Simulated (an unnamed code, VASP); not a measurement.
CaMg: VASP beside the unnamed code

```
CELL_PARAMETERS angstrom
3.47554 0.00000 0.00000
0.00000 3.47554 0.00000
0.00000 0.00000 3.99409
ATOMIC_POSITIONS crystal
Ca 0.00000 0.00000 0.00000
Mg 0.50000 0.50000 0.50000
```

Alike in both runs: task single point; functional LDA; k mesh 14 × 14 × 14; occupations gaussian, width 0.15 eV; no spin polarisation.

|  | VASP | unnamed code |
| --- | --- | --- |
| version | VASP 6.6.1 | unnamed code |
| potentials or method | VASP PAW LDA potentials, release 64 (Ca_sv, Mg) | scalar-relativistic, plane waves, PAW |
| plane-wave cutoff (eV) | 520 | 520 |
| valence electrons in the cell | 12 | 20 |

VASP gave:

| Item | Value |
| --- | --- |
| gap on the k mesh at the Fermi level (eV) | none |
| pressure (GPa) | 6.7 |
| traceless stress, the component that is largest in VASP (GPa) | -0.85 |

**Question.** Estimate the unnamed code's values.

**Answer.** gap on the k mesh at the Fermi level (eV): none; pressure (GPa): 6.8; traceless stress, the component that is largest in VASP (GPa): -0.85.

LDA's correlation is that of Perdew and Zunger in VASP and of Perdew and Wang (1992) in the unnamed code. A gap of «none» marks a metal or a gap that the smearing closes. VASP's potentials hold 12 valence electrons a cell and the unnamed code's 20, so a difference there can come from the potentials and not from the codes.

Run times:

- unnamed code: 6.8 s of wall time on 1 thread of an Intel Xeon Platinum 8488C (Sapphire Rapids), started by `dft run input.yaml --threads 1 --pin off --max-ram 2048MiB --backend cpu --events-out ev --progress --plain --runs-dir out`.

Each run was timed once on a host shared with other jobs, which can slow it. A time includes anything else that the run computed. The unnamed code was a development build. These times show the scale of the cost.
